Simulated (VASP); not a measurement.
# ZrAs2S2 (an interface model) in VASP: single point with PBE

Aim: the single point of ZrAs2S2 (an interface model) with PBE.

Everything below comes from runs of VASP 6.6.1. Logs are shortened: lines on timing, memory, paths and dates and some standing lists are left out, and cuts for length are marked.

## 1. The cell of the first run

The cell holds layers of an interface, 5 atoms: a = 3.619 Å, b = 3.619 Å, c = 22.500 Å, α = 90.00°, β = 90.00°, γ = 120.00°.

## 2. Single point, PBE

Input file INCAR:

```
PREC = Accurate ; ENCUT = 400
EDIFF = 1E-6 ; ISMEAR = 0
SIGMA = 0.04 ; LREAL = False
LASPH = True ; NELM = 120
ALGO = Normal ; ISIF = 2
LWAVE = False ; LCHARG = False
LDIPOL = True ; IDIPOL = 3
DIPOL = 0.5 0.5 0.493 ; GGA = PE
NBANDS = 25 ; GGA_COMPAT = False
NELMDL = -8
```

Input file KPOINTS:

```
Automatic mesh
0
Gamma
  12 12 1
```

Input file POSCAR:

```
ZrAs2S2
1.0
    3.6188151869      0.0000000000      0.0000000000
   -1.8094075934      3.1339858834      0.0000000000
    0.0000000000      0.0000000000     22.5000000000
S Zr As
2 1 2
Direct
    0.3333333333      0.6666666667      0.3326176458
    0.6666666667      0.3333333333      0.4632287152
    0.0000000000      0.0000000000      0.3978410068
    0.0000000000      0.0000000000      0.6052069157
    0.6666666667      0.3333333333      0.6655501610
```

Potentials or basis: VASP PAW PBE potentials, release 64 (S, Zr_sv, As).

Started as:

```
> cat potpaw_PBE.64/S/POTCAR potpaw_PBE.64/Zr_sv/POTCAR potpaw_PBE.64/As/POTCAR > POTCAR
> mpirun -np 1 vasp_std > vasp.out
```

OUTCAR:

```text
PREC = Accurate
   ENCUT = 400
   EDIFF = 1E-6
   ISMEAR = 0
   LREAL = False
   LASPH = True
   NELM = 120
   ISIF = 2
   GGA = PE
   NELMDL = -8

 ion  position               nearest neighbor table
   1  0.333  0.667  0.333-   3 2.55   3 2.55   3 2.55
   2  0.667  0.333  0.463-   3 2.56   3 2.56   3 2.56
   3  0.000  0.000  0.398-   1 2.55   1 2.55   1 2.55   2 2.56   2 2.56   2 2.56
   4  0.000  0.000  0.605-   5 2.49   5 2.49   5 2.49
   5  0.667  0.333  0.666-   4 2.49   4 2.49   4 2.49

  LATTYP: Found a hexagonal cell.
 ALAT       =     3.6188151869
 C/A-ratio  =     6.2175045804

  Lattice vectors:

 A1 = (   3.6188151869,   0.0000000000,   0.0000000000)
 A2 = (  -1.8094075934,   3.1339858834,   0.0000000000)
 A3 = (   0.0000000000,   0.0000000000,  22.5000000000)

Analysis of symmetry for initial positions (statically):
=====================================================================
 Subroutine PRICEL returns:
 Original cell was already a primitive cell.

 Routine SETGRP: Setting up the symmetry group for a
 hexagonal supercell.

 Subroutine GETGRP returns: Found  6 space group operations
 (whereof  6 operations were pure point group operations)
 out of a pool of 24 trial point group operations.

The static configuration has the point symmetry C_3v.

Analysis of symmetry for dynamics (positions and initial velocities):
=====================================================================
 Subroutine PRICEL returns:
 Original cell was already a primitive cell.

 Routine SETGRP: Setting up the symmetry group for a
 hexagonal supercell.

 Subroutine GETGRP returns: Found  6 space group operations
 (whereof  6 operations were pure point group operations)
 out of a pool of 24 trial point group operations.

The dynamic configuration has the point symmetry C_3v.

 Subroutine INISYM returns: Found  6 space group operations
 (whereof  6 operations are pure point group operations),
 and found     1 'primitive' translations

----------------------------------------------------------------------------------------

                                     Primitive cell

  volume of cell :     255.1796

  direct lattice vectors                    reciprocal lattice vectors
     3.618815187  0.000000000  0.000000000     0.276333537  0.159541242  0.000000000
    -1.809407593  3.133985883  0.000000000     0.000000000  0.319082484  0.000000000
     0.000000000  0.000000000 22.500000000     0.000000000  0.000000000  0.044444444

  length of vectors
     3.618815187  3.618815187 22.500000000     0.319082484  0.319082484  0.044444444

  position of ions in fractional coordinates (direct lattice)
     0.333333333  0.666666667  0.332617646
     0.666666667  0.333333333  0.463228715
     0.000000000  0.000000000  0.397841007
     0.000000000  0.000000000  0.605206916
     0.666666667  0.333333333  0.665550161

  ion indices of the primitive-cell ions
   primitive index   ion index
                 1           1
                 2           2
                 3           3
                 4           4
                 5           5

----------------------------------------------------------------------------------------

 KPOINTS: Automatic mesh

Automatic generation of k-mesh.
 Grid dimensions read from file:
 generate k-points for:   12   12    1

 Generating k-lattice:

  Cartesian coordinates                     Fractional coordinates (reciprocal lattice)
     0.023027795  0.013295103  0.000000000     0.083333333  0.000000000  0.000000000
     0.000000000  0.026590207  0.000000000     0.000000000  0.083333333  0.000000000
     0.000000000  0.000000000  0.044444444     0.000000000  0.000000000  1.000000000

  Length of vectors
     0.026590207  0.026590207  0.044444444

  Shift w.r.t. Gamma in fractional coordinates (k-lattice)
     0.000000000  0.000000000  0.000000000

 Subroutine IBZKPT returns following result:
 ===========================================

 Found     19 irreducible k-points:

 Following reciprocal coordinates:
            Coordinates               Weight
  0.000000  0.000000  0.000000      1.000000
  0.083333  0.000000  0.000000      6.000000
  0.166667 -0.000000  0.000000      6.000000
  0.250000 -0.000000  0.000000      6.000000
  0.333333  0.000000  0.000000      6.000000
  0.416667 -0.000000  0.000000      6.000000
[... 11 lines left out ...]
  0.333333  0.250000  0.000000     12.000000
  0.333333  0.333333  0.000000      2.000000
   k-points           NKPTS =     19   k-points in BZ     NKDIM =     19   number of bands    NBANDS=     25
   number of dos      NEDOS =    301   number of ions     NIONS =      5
   total plane-waves  NPLWV =  86400
   dimension x,y,z NGX =    24 NGY =   24 NGZ =  150
   dimension x,y,z NGXF=    48 NGYF=   48 NGZF=  300
   ions per type =               2   1   2
   NGX,Y,Z   is equivalent  to a cutoff of  11.03, 11.03, 11.08 a.u.
   NGXF,Y,Z  is equivalent  to a cutoff of  22.05, 22.05, 22.17 a.u.
 SYSTEM =  unknown system
   PREC   = accura    normal or accurate (medium, high low for compatibility)
   ISTART =      0    job   : 0-new  1-cont  2-samecut
   ICHARG =      2    charge: 1-file 2-atom 10-const
   ISPIN  =      1    spin polarized calculation?
   LNONCOLLINEAR =      F non collinear calculations
   LSORBIT =      F    spin-orbit coupling
   LASPH  =      T    aspherical Exc in radial PAW
   ENCUT  =  400.0 eV  29.40 Ry    5.42 a.u.   5.90  5.90 36.69*2*pi/ulx,y,z
   NELM   =    120;   NELMIN=  2; NELMDL= -8     # of ELM steps
   EDIFF  = 0.1E-05   stopping-criterion for ELM
   LREAL  =      F    real-space projection
   EDIFFG = 0.1E-04   stopping-criterion for IOM
   NSW    =      0    number of steps for IOM
   IBRION =     -1    ionic relax: 0-MD 1-quasi-New 2-CG
   NFREE  =      0    steps in history (QN), initial steepest desc. (CG)
   ISIF   =      2    stress and relaxation
   ISYM   =      2    0-nonsym 1-usesym 2-fastsym
   POTIM  = 0.5000    time-step for ionic-motion
   TEBEG  =    0.0;   TEEND  =   0.0 temperature during run
   PSTRESS=    0.0 pullay stress
   NELECT =      34.0000    total number of electrons
   NUPDOWN=      -1.0000    fix difference up-down
   EMIN   =  10.00;   EMAX   =-10.00  energy-range for DOS
   EFERMI =   0.00;   METHOD = LEGACY
   ISMEAR =     0;   SIGMA  =   0.04  broadening in eV -4-tet -1-fermi 0-gaus
   EFERMI_NEDOS =   21; number of points for ismear=-14 and -15
   IALGO  =     38    algorithm
   IMIX   =      4    mixing-type and parameters
     AMIX     =   0.40;   BMIX     =  1.00
     AMIX_MAG =   1.60;   BMIX_MAG =  1.00
  volume/ion in A,a.u.               =      51.04       344.41
  Fermi-wavevector in a.u.,A,eV,Ry     =   0.836153  1.580100  9.512541  0.699152
  Thomas-Fermi vector in A             =   1.949830
   LORBIT       =      0    0 simple, 1 ext, 2 COOP (PROOUT), +10 PAW based schemes
   GGA     = PE    functional components
   LHFCALC =     F    Hartree Fock is set to
   AEXX    =    0.0000 exact exchange contribution
   IVDW    =     0    specifies the selected vdW correction
   LEPSILON=     F    determine dielectric tensor
   LRPA    =     F    only Hartree local field effects (RPA)
 non-spin polarized calculation
 Gauss-broadening in eV      SIGMA  =   0.04
  energy-cutoff  :      400.00
  volume of cell :      255.18
 maximum number of plane-waves:      4672
 NGX is ok and might be reduce to    24
   NGX = 11   NGY = 11   NGZ = 73

 dipolmoment           0.000000      0.000000      0.000868 electrons x Angstroem

 number of electron      34.0000005 magnetization

 dipolmoment           0.000000      0.000000     -0.008551 electrons x Angstroem

 Free energy of the ion-electron system (eV)
  ---------------------------------------------------
  ext. energy  EPLUGINS =         0.00000000
  ---------------------------------------------------
  free energy    TOTEN  =       -30.72193893 eV

  energy without entropy =      -30.72193893  energy(sigma->0) =      -30.72193893

 E-fermi :  -0.8491     XC(G=0):  -4.8331

 val. band max:       -1.0013121346   @ k =   0.0833   0.0833   0.0000
 cond. band min:      -0.7009845854   @ k =   0.5000  -0.0000   0.0000
 fundamental gap:      0.3003275493
 Fermi energy:        -0.8491136667

 k-point     1 :       0.0000    0.0000    0.0000
  band No.  band energies     occupation
      1     -50.5310      2.00000
      2     -28.6104      2.00000
      3     -28.4409      2.00000
      4     -28.4409      2.00000
      5     -14.4904      2.00000
      6     -14.2333      2.00000
[... 17 lines left out ...]
     24       3.4900      0.00000
     25       3.4901      0.00000

 k-point     2 :       0.0833    0.0000    0.0000
  band No.  band energies     occupation
      1     -50.5295      2.00000
      2     -28.6060      2.00000
      3     -28.4614      2.00000
      4     -28.4452      2.00000
      5     -14.3998      2.00000
      6     -14.1581      2.00000
[... 17 lines left out ...]
     24       3.1586      0.00000
     25       3.4488      0.00000

 k-point     3 :       0.1667   -0.0000    0.0000
  band No.  band energies     occupation
      1     -50.5253      2.00000
      2     -28.5938      2.00000
      3     -28.5170      2.00000
      4     -28.4572      2.00000
      5     -14.1324      2.00000
      6     -13.9475      2.00000
[... 412 lines left out ...]
 k-point    18 :       0.3333    0.2500    0.0000
  band No.  band energies     occupation
      1     -50.5062      2.00000
      2     -28.6833      2.00000
      3     -28.5962      2.00000
      4     -28.5365      2.00000
      5     -13.1381      2.00000
      6     -12.9665      2.00000
[... 17 lines left out ...]
     24       3.7949      0.00000
     25       4.2660      0.00000

 k-point    19 :       0.3333    0.3333    0.0000
  band No.  band energies     occupation
      1     -50.5054      2.00000
      2     -28.6459      2.00000
      3     -28.6457      2.00000
      4     -28.5345      2.00000
      5     -13.0535      2.00000
      6     -13.0090      2.00000
[... 17 lines left out ...]
     24       3.7050      0.00000
     25       4.0065      0.00000

------------------------ aborting loop because EDIFF is reached ----------------------------------------

 vacuum level on the upper side and lower side of the slab       (xc-potential included)        -0.318        -0.173

  FORCE on cell =-STRESS in cart. coord.  units (eV):
  Direction    XX          YY          ZZ          XY          YZ          ZX
  --------------------------------------------------------------------------------------
  -------------------------------------------------------------------------------------
  Total        1.6127737      1.6127737      1.3344105      0.0000000     -0.0000000      0.0000000
  in kB       10.1260033     10.1260033      8.3782644      0.0000000     -0.0000000      0.0000000
  external PRESSURE =       9.5434237 kB  Pullay stress =       0.0000000 kB

 VOLUME and BASIS-vectors are now :
 -----------------------------------------------------------------------------
  energy-cutoff  :      400.00
  volume of cell :      255.18
      direct lattice vectors                 reciprocal lattice vectors
     3.618815187  0.000000000  0.000000000     0.276333537  0.159541242  0.000000000
    -1.809407593  3.133985883  0.000000000     0.000000000  0.319082484  0.000000000
     0.000000000  0.000000000 22.500000000     0.000000000  0.000000000  0.044444444

 POSITION                                       TOTAL-FORCE (eV/Angst)
 -----------------------------------------------------------------------------------
     -0.00000      2.08932      7.48390        -0.000000     -0.000000     -0.140602
      1.80941      1.04466     10.42265         0.000000     -0.000000      0.082270
      0.00000      0.00000      8.95142        -0.000000      0.000000     -0.027836
      0.00000      0.00000     13.61716         0.000000     -0.000000     -0.395715
      1.80941      1.04466     14.97488        -0.000000      0.000000      0.481883
 -----------------------------------------------------------------------------------
    total drift:                               -0.000000      0.000000      0.000658

  FREE ENERGIE OF THE ION-ELECTRON SYSTEM (eV)
  ---------------------------------------------------
  free  energy   TOTEN  =       -30.7219389292 eV

  energy  without entropy=      -30.7219389281  energy(sigma->0) =      -30.72193893

 vacuum level on the upper side and lower side of the slab         4.276         4.430
```

Run time: 2.6 min. Hardware: 1 thread of Intel Xeon 8481C, shared host; peak memory 0.32 GiB.

What came out:

| Property | Result |
| --- | --- |
| Free energy | -30.7219 eV |
| Largest force | 0.482 eV/Å |
| Band gap on the k mesh | 0.30 eV (least direct gap 0.92 eV) |

Forces on the atoms (eV/Å):
```
S    0.000  0.000 -0.141
S    0.000  0.000  0.082
Zr   0.000  0.000 -0.028
As   0.000  0.000 -0.396
As   0.000  0.000  0.482
```

Levels at points of the mesh, in eV from the valence-band top:
```tsv
k point	band 15	band 16	band 17	band 18	band 19	band 20
(0.00, 0.00, 0.00)	-0.10	-0.10	-0.05	0.98	0.98	1.69
(0.50, 0.00, 0.00)	-1.96	-1.64	-1.38	0.30	1.95	2.81
```
